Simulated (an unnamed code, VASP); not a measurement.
## Two plane-wave programs on Br

The input INCAR:

```
SYSTEM = Br
PREC = Accurate
ENCUT = 520
EDIFF = 1E-7
ISMEAR = 0
SIGMA = 0.15
LREAL = .False.
LASPH = .True.
NELM = 100
ALGO = Normal
ISIF = 2
LWAVE = .False.
LCHARG = .False.
GGA = PE
IVDW = 12
NBANDS = 10
```

File KPOINTS:

```
Automatic mesh
0
Gamma
  22 22 22
  0 0 0
```

Contents of POSCAR:

```
Br
1.0
   -1.4690500000      1.4690500000      3.2121000000
    1.4690500000     -1.4690500000      3.2121000000
    1.4690500000      1.4690500000     -3.2121000000
Br
1
Direct
    0.0000000000      0.0000000000      0.0000000000
```

Input for the unnamed code:

```yaml
crystal:
  lattice:
    - [-1.46905, 1.46905, 3.2121]
    - [1.46905, -1.46905, 3.2121]
    - [1.46905, 1.46905, -3.2121]
  atoms:
    - { symbol: Br, position: [0.0, 0.0, 0.0] }
basis:
  ecutwfc: 420
kpoints:
  mp_grid: { grid: [22, 22, 22] }
hamiltonian:
  xc: pbe
  dispersion: d3bj
scf:
  occupations: { method: gaussian, width: 0.15 }
output:
  forces: true
  stress: true
  eigenvalues: true
```

Alike in both runs: task single point; functional PBE; dispersion D3(BJ); k mesh 22 × 22 × 22; occupations gaussian, width 0.15 eV; no spin polarisation.

```csv
,VASP,unnamed code
version,VASP 6.6.1,unnamed code
potentials or method,"VASP PAW PBE potentials, release 64 (Br)","scalar-relativistic, plane waves, PAW"
plane-wave cutoff (eV),520,420
valence electrons in the cell,7,7
```

```tsv
	VASP	unnamed code	unnamed code less VASP
gap on the k mesh at the Fermi level (eV)	none	none	-
pressure (GPa)	-2.1	-2.1	0.00
traceless stress, the component that is largest in VASP (GPa)	4.81	4.82	+0.010
```

A gap of «none» marks a metal or a gap that the smearing closes.

Cost of the runs:

- unnamed code: 5.6 s of wall time on 1 thread of an Intel Xeon 6975P-C (Granite Rapids), started by `dft run input.yaml --threads 1 --pin off --max-ram 2048MiB --backend cpu --events-out ev --progress --plain --runs-dir out`.

Each run was timed once on a shared host, so it is rough. A time includes anything else that the run computed. The unnamed code was a development build.
